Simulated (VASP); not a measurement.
# Li2O (Fm-3m) in VASP: further runs

Runs on Li2O. Level: PBE. Tasks: single point.

All numbers are computed with VASP 6.6.1; they aren't measurements. Logs are shortened: lines on timing, memory, paths and dates and some standing lists are left out, and cuts for length are marked.

### 1 The cell of the first run

Symmetry: Fm-3m, No. 225, cubic system. The conventional cell has a = 4.654 Å, b = 4.654 Å, c = 4.654 Å, α = 90.00°, β = 90.00°, γ = 90.00°. Within 2.7 Å of O (site symmetry m-3m) lie 8 Li at 2.02 Å. Li (site symmetry -43m) has 4 O at 2.02 Å and 6 Li at 2.33 Å within 2.7 Å.

### 2 Single point, PBE

INCAR reads:

```
ALGO = Normal ; EDIFF = 1E-6
ENCUT = 750 ; GGA = PE
GGA_COMPAT = F ; ISIF = 2
ISMEAR = 0 ; LASPH = T
LCHARG = F ; LREAL = F
LWAVE = F ; NBANDS = 13
NELM = 120 ; PREC = Accurate
SIGMA = 0.020999999999999998
```

KPOINTS reads:

```
k-points
0
Gamma
  10 10 10
```

POSCAR reads:

```
Li2O
1.0
    0.0000000000      2.3268543819      2.3268543819
    2.3268543819      0.0000000000      2.3268543819
    2.3268543819      2.3268543819      0.0000000000
O Li
1 2
Direct
    0.0000000000      0.0000000000      0.0000000000
    0.2500000000      0.2500000000      0.2500000000
    0.7500000000      0.7500000000      0.7500000000
```

Potentials or basis: VASP PAW PBE potentials, release 64 (O, Li_sv).

Started as:

```sh
$ cat potpaw_PBE.64/O/POTCAR potpaw_PBE.64/Li_sv/POTCAR > POTCAR
$ mpirun -np 1 vasp_std > vasp.out
```

OUTCAR:

```text
EDIFF = 1E-6
   ENCUT = 750
   GGA = PE
   ISIF = 2
   ISMEAR = 0
   LASPH = T
   LREAL = F
   NELM = 120
   PREC = Accurate

 ion  position               nearest neighbor table
   1  0.000  0.000  0.000-   3 2.02   3 2.02   3 2.02   2 2.02   3 2.02   2 2.02   2 2.02   2 2.02

   2  0.250  0.250  0.250-   1 2.02   1 2.02   1 2.02   1 2.02   3 2.33   3 2.33   3 2.33   3 2.33
                             3 2.33   3 2.33
   3  0.750  0.750  0.750-   1 2.02   1 2.02   1 2.02   1 2.02   2 2.33   2 2.33   2 2.33   2 2.33
                             2 2.33   2 2.33

  LATTYP: Found a face centered cubic cell.
 ALAT       =     4.6537087638

  Lattice vectors:

 A1 = (   0.0000000000,   2.3268543819,   2.3268543819)
 A2 = (   2.3268543819,   0.0000000000,   2.3268543819)
 A3 = (   2.3268543819,   2.3268543819,   0.0000000000)

Analysis of symmetry for initial positions (statically):
=====================================================================
 Subroutine PRICEL returns:
 Original cell was already a primitive cell.

 Routine SETGRP: Setting up the symmetry group for a
 face centered cubic supercell.

 Subroutine GETGRP returns: Found 48 space group operations
 (whereof 48 operations were pure point group operations)
 out of a pool of 48 trial point group operations.

The static configuration has the point symmetry O_h .

Analysis of symmetry for dynamics (positions and initial velocities):
=====================================================================
 Subroutine PRICEL returns:
 Original cell was already a primitive cell.

 Routine SETGRP: Setting up the symmetry group for a
 face centered cubic supercell.

 Subroutine GETGRP returns: Found 48 space group operations
 (whereof 48 operations were pure point group operations)
 out of a pool of 48 trial point group operations.

The dynamic configuration has the point symmetry O_h .

 Subroutine INISYM returns: Found 48 space group operations
 (whereof 48 operations are pure point group operations),
 and found     1 'primitive' translations

----------------------------------------------------------------------------------------

                                     Primitive cell

  volume of cell :      25.1963

  direct lattice vectors                    reciprocal lattice vectors
     0.000000000  2.326854382  2.326854382    -0.214882377  0.214882377  0.214882377
     2.326854382  0.000000000  2.326854382     0.214882377 -0.214882377  0.214882377
     2.326854382  2.326854382  0.000000000     0.214882377  0.214882377 -0.214882377

  length of vectors
     3.290669025  3.290669025  3.290669025     0.372187194  0.372187194  0.372187194

  position of ions in fractional coordinates (direct lattice)
     0.000000000  0.000000000  0.000000000
     0.250000000  0.250000000  0.250000000
     0.750000000  0.750000000  0.750000000

  ion indices of the primitive-cell ions
   primitive index   ion index
                 1           1
                 2           2
                 3           3

----------------------------------------------------------------------------------------

 KPOINTS: k-points

Automatic generation of k-mesh.
 Grid dimensions read from file:
 generate k-points for:   10   10   10

 Generating k-lattice:

  Cartesian coordinates                     Fractional coordinates (reciprocal lattice)
    -0.021488238  0.021488238  0.021488238     0.100000000  0.000000000  0.000000000
     0.021488238 -0.021488238  0.021488238     0.000000000  0.100000000  0.000000000
     0.021488238  0.021488238 -0.021488238     0.000000000  0.000000000  0.100000000

  Length of vectors
     0.037218719  0.037218719  0.037218719

  Shift w.r.t. Gamma in fractional coordinates (k-lattice)
     0.000000000  0.000000000  0.000000000

 Subroutine IBZKPT returns following result:
 ===========================================

 Found     47 irreducible k-points:

 Following reciprocal coordinates:
            Coordinates               Weight
  0.000000  0.000000  0.000000      1.000000
  0.100000  0.000000  0.000000      8.000000
  0.200000  0.000000  0.000000      8.000000
  0.300000  0.000000  0.000000      8.000000
  0.400000  0.000000  0.000000      8.000000
  0.500000  0.000000  0.000000      4.000000
[... 16 lines left out ...]
  0.300000  0.300000  0.000000      6.000000
  0.400000  0.300000  0.000000     24.000000
 [... further k-points ...]
   k-points           NKPTS =     47   k-points in BZ     NKDIM =     47   number of bands    NBANDS=     13
   number of dos      NEDOS =    301   number of ions     NIONS =      3
   total plane-waves  NPLWV =  27000
   dimension x,y,z NGX =    30 NGY =   30 NGZ =   30
   dimension x,y,z NGXF=    60 NGYF=   60 NGZF=   60
   ions per type =               1   2
   NGX,Y,Z   is equivalent  to a cutoff of  15.16, 15.16, 15.16 a.u.
   NGXF,Y,Z  is equivalent  to a cutoff of  30.31, 30.31, 30.31 a.u.
 SYSTEM =  unknown system
   PREC   = accura    normal or accurate (medium, high low for compatibility)
   ISTART =      0    job   : 0-new  1-cont  2-samecut
   ICHARG =      2    charge: 1-file 2-atom 10-const
   ISPIN  =      1    spin polarized calculation?
   LNONCOLLINEAR =      F non collinear calculations
   LSORBIT =      F    spin-orbit coupling
   LASPH  =      T    aspherical Exc in radial PAW
   ENCUT  =  750.0 eV  55.12 Ry    7.42 a.u.   7.35  7.35  7.35*2*pi/ulx,y,z
   NELM   =    120;   NELMIN=  2; NELMDL= -5     # of ELM steps
   EDIFF  = 0.1E-05   stopping-criterion for ELM
   LREAL  =      F    real-space projection
   EDIFFG = 0.1E-04   stopping-criterion for IOM
   NSW    =      0    number of steps for IOM
   IBRION =     -1    ionic relax: 0-MD 1-quasi-New 2-CG
   NFREE  =      0    steps in history (QN), initial steepest desc. (CG)
   ISIF   =      2    stress and relaxation
   ISYM   =      2    0-nonsym 1-usesym 2-fastsym
   POTIM  = 0.5000    time-step for ionic-motion
   TEBEG  =    0.0;   TEEND  =   0.0 temperature during run
   PSTRESS=    0.0 pullay stress
   NELECT =      12.0000    total number of electrons
   NUPDOWN=      -1.0000    fix difference up-down
   EMIN   =  10.00;   EMAX   =-10.00  energy-range for DOS
   EFERMI =   0.00;   METHOD = LEGACY
   ISMEAR =     0;   SIGMA  =   0.02  broadening in eV -4-tet -1-fermi 0-gaus
   EFERMI_NEDOS =   21; number of points for ismear=-14 and -15
   IALGO  =     38    algorithm
   IMIX   =      4    mixing-type and parameters
     AMIX     =   0.40;   BMIX     =  1.00
     AMIX_MAG =   1.60;   BMIX_MAG =  1.00
  volume/ion in A,a.u.               =       8.40        56.68
  Fermi-wavevector in a.u.,A,eV,Ry     =   1.278467  2.415951 22.238406  1.634477
  Thomas-Fermi vector in A             =   2.411008
   LORBIT       =      0    0 simple, 1 ext, 2 COOP (PROOUT), +10 PAW based schemes
   GGA     = PE    functional components
   LHFCALC =     F    Hartree Fock is set to
   AEXX    =    0.0000 exact exchange contribution
   IVDW    =     0    specifies the selected vdW correction
   LEPSILON=     F    determine dielectric tensor
   LRPA    =     F    only Hartree local field effects (RPA)
 non-spin polarized calculation
 Gauss-broadening in eV      SIGMA  =   0.02
  energy-cutoff  :      750.00
  volume of cell :       25.20
 maximum number of plane-waves:      1211
 NGX is ok and might be reduce to    30
   NGX = 15   NGY = 15   NGZ = 15

 number of electron      11.9999997 magnetization

 Free energy of the ion-electron system (eV)
  ---------------------------------------------------
  ext. energy  EPLUGINS =         0.00000000
  ---------------------------------------------------
  free energy    TOTEN  =       -14.35442421 eV

  energy without entropy =      -14.35442421  energy(sigma->0) =      -14.35442421

 E-fermi :   1.3948     XC(G=0):  -9.6599

 val. band max:        1.2184559175   @ k =   0.0000   0.0000   0.0000
 cond. band min:       6.1543378613   @ k =   0.5000   0.5000   0.0000
 fundamental gap:      4.9358819438
 Fermi energy:         1.3948404016

 k-point     1 :       0.0000    0.0000    0.0000
  band No.  band energies     occupation
      1     -41.8082      2.00000
      2     -41.5013      2.00000
      3     -14.1937      2.00000
      4       1.2185      2.00000
      5       1.2185      2.00000
      6       1.2185      2.00000
      7       6.3252      0.00000
      8      13.0285      0.00000
      9      13.0285      0.00000
     10      13.0285      0.00000
     11      19.9870      0.00000
     12      19.9870      0.00000
     13      19.9870      0.00000

 k-point     2 :       0.1000    0.0000    0.0000
  band No.  band energies     occupation
      1     -41.7996      2.00000
      2     -41.5077      2.00000
      3     -14.1744      2.00000
      4       0.8830      2.00000
      5       1.1726      2.00000
      6       1.1726      2.00000
      7       6.6014      0.00000
      8      13.0369      0.00000
      9      13.1705      0.00000
     10      13.1705      0.00000
     11      18.9788      0.00000
     12      18.9788      0.00000
     13      20.3045      0.00000

 k-point     3 :       0.2000    0.0000    0.0000
  band No.  band energies     occupation
      1     -41.7747      2.00000
      2     -41.5267      2.00000
      3     -14.1215      2.00000
      4       0.1139      2.00000
      5       1.0575      2.00000
      6       1.0575      2.00000
      7       7.2984      0.00000
      8      12.9372      0.00000
      9      13.4341      0.00000
     10      13.4341      0.00000
     11      17.9832      0.00000
     12      17.9832      0.00000
     13      21.1536      0.00000

 k-point     4 :       0.3000    0.0000    0.0000
  band No.  band energies     occupation
      1     -41.7370      2.00000
      2     -41.5571      2.00000
      3     -14.0527      2.00000
      4      -0.6991      2.00000
      5       0.9242      2.00000
      6       0.9242      2.00000
      7       8.2406      0.00000
      8      12.5082      0.00000
      9      13.4635      0.00000
     10      13.4635      0.00000
     11      17.8894      0.00000
     12      17.8894      0.00000
     13      22.2556      0.00000

 k-point     5 :       0.4000    0.0000    0.0000
  band No.  band energies     occupation
      1     -41.6913      2.00000
      2     -41.5969      2.00000
      3     -13.9937      2.00000
      4      -1.2868      2.00000
      5       0.8226      2.00000
      6       0.8226      2.00000
      7       9.3366      0.00000
      8      11.6858      0.00000
      9      13.2665      0.00000
     10      13.2665      0.00000
     11      18.4458      0.00000
     12      18.4458      0.00000
     13      23.2319      0.00000
[... 257 lines left out ...]
 k-point    22 :      -0.2000    0.2000    0.0000
  band No.  band energies     occupation
      1     -41.7282      2.00000
      2     -41.5632      2.00000
      3     -14.0313      2.00000
      4      -0.5800      2.00000
      5       0.3766      2.00000
      6       0.9539      2.00000
      7       8.3274      0.00000
      8      12.0134      0.00000
      9      13.8525      0.00000
     10      15.0624      0.00000
     11      15.1814      0.00000
     12      20.1126      0.00000
     13      23.3759      0.00000

 k-point    23 :       0.3000    0.3000    0.0000
  band No.  band energies     occupation
      1     -41.7300      2.00000
      2     -41.5584      2.00000
      3     -14.0165      2.00000
      4      -0.0416      2.00000
      5       0.2983      2.00000
      6       0.2983      2.00000
      7       7.0412      0.00000
      8      13.8667      0.00000
      9      13.8667      0.00000
     10      14.8075      0.00000
     11      15.1757      0.00000
     12      22.4156      0.00000
     13      24.2323      0.00000

 k-point    24 :       0.4000    0.3000    0.0000
  band No.  band energies     occupation
      1     -41.7082      2.00000
      2     -41.5753      2.00000
      3     -13.9739      2.00000
      4      -0.4035      2.00000
      5       0.1636      2.00000
      6       0.2018      2.00000
      7       7.0232      0.00000
      8      13.6439      0.00000
      9      14.0650      0.00000
     10      15.1004      0.00000
     11      15.9455      0.00000
     12      22.0584      0.00000
     13      23.0867      0.00000

 [... further k-points ...]

------------------------ aborting loop because EDIFF is reached ----------------------------------------

  FORCE on cell =-STRESS in cart. coord.  units (eV):
  Direction    XX          YY          ZZ          XY          YZ          ZX
  --------------------------------------------------------------------------------------
  -------------------------------------------------------------------------------------
  Total       -0.2708559     -0.2708559     -0.2708559      0.0000000      0.0000000     -0.0000000
  in kB      -17.2230973    -17.2230973    -17.2230973      0.0000000      0.0000000     -0.0000000
  external PRESSURE =     -17.2230973 kB  Pullay stress =       0.0000000 kB

 VOLUME and BASIS-vectors are now :
 -----------------------------------------------------------------------------
  energy-cutoff  :      750.00
  volume of cell :       25.20
      direct lattice vectors                 reciprocal lattice vectors
     0.000000000  2.326854382  2.326854382    -0.214882377  0.214882377  0.214882377
     2.326854382  0.000000000  2.326854382     0.214882377 -0.214882377  0.214882377
     2.326854382  2.326854382  0.000000000     0.214882377  0.214882377 -0.214882377

 POSITION                                       TOTAL-FORCE (eV/Angst)
 -----------------------------------------------------------------------------------
      0.00000      0.00000      0.00000        -0.000000      0.000000     -0.000000
      1.16343      1.16343      1.16343        -0.000000     -0.000000     -0.000000
      3.49028      3.49028      3.49028         0.000000      0.000000      0.000000
 -----------------------------------------------------------------------------------
    total drift:                                0.000000     -0.000000      0.000000

  FREE ENERGIE OF THE ION-ELECTRON SYSTEM (eV)
  ---------------------------------------------------
  free  energy   TOTEN  =       -14.3544242078 eV

  energy  without entropy=      -14.3544242078  energy(sigma->0) =      -14.35442421
```

Wall time 19 s (1 thread of Intel Xeon 6975P-C, shared host); peak memory 0.17 GiB.

What came out:

```
Free energy            : -14.3544 eV
Pressure               : -1.7 GPa
Band gap on the k mesh : 4.94 eV, indirect (least direct gap 5.11 eV)
```

A k mesh can miss the band edges. As with any semilocal functional, this PBE gap is likely too small.

### 3 Single point, PBE

INCAR reads:

```
PREC = Accurate
ENCUT = 750
EDIFF = 1E-6
ISMEAR = 0
SIGMA = 0.022
LREAL = F
LASPH = T
NELM = 120
ALGO = Normal
ISIF = 2
LWAVE = F
LCHARG = F
GGA = PE
NBANDS = 13
GGA_COMPAT = F
```

KPOINTS reads:

```
Automatic mesh
0
Gamma
  10 10 10
```

POSCAR is that of step 2.

Potentials or basis: VASP PAW PBE potentials, release 64 (O, Li_sv).

Started as:

```sh
$ cat potpaw_PBE.64/O/POTCAR potpaw_PBE.64/Li_sv/POTCAR > POTCAR
$ mpirun -np 1 vasp_std > vasp.out
```

It took 20 s on 1 thread of Intel Xeon 6975P-C, shared host; peak memory 0.17 GiB.

The run converged. Its results:

- Free energy: -14.3544 eV
- Pressure: -1.7 GPa
- Band gap on the k mesh: 4.94 eV, indirect (least direct gap 5.11 eV)

Levels at points of the mesh, in eV from the valence-band top:
| k point | band 3 | band 4 | band 5 | band 6 | band 7 | band 8 | band 9 | band 10 |
| --- | --- | --- | --- | --- | --- | --- | --- | --- |
| (0.00, 0.00, 0.00) | -15.41 | 0.00 | 0.00 | 0.00 | 5.11 | 11.81 | 11.81 | 11.81 |
| (0.50, 0.00, 0.00) | -15.19 | -2.72 | -0.43 | -0.43 | 9.07 | 9.59 | 11.94 | 11.94 |
| (0.50, 0.50, 0.00) | -15.14 | -1.58 | -1.34 | -1.34 | 4.94 | 13.33 | 13.33 | 14.43 |
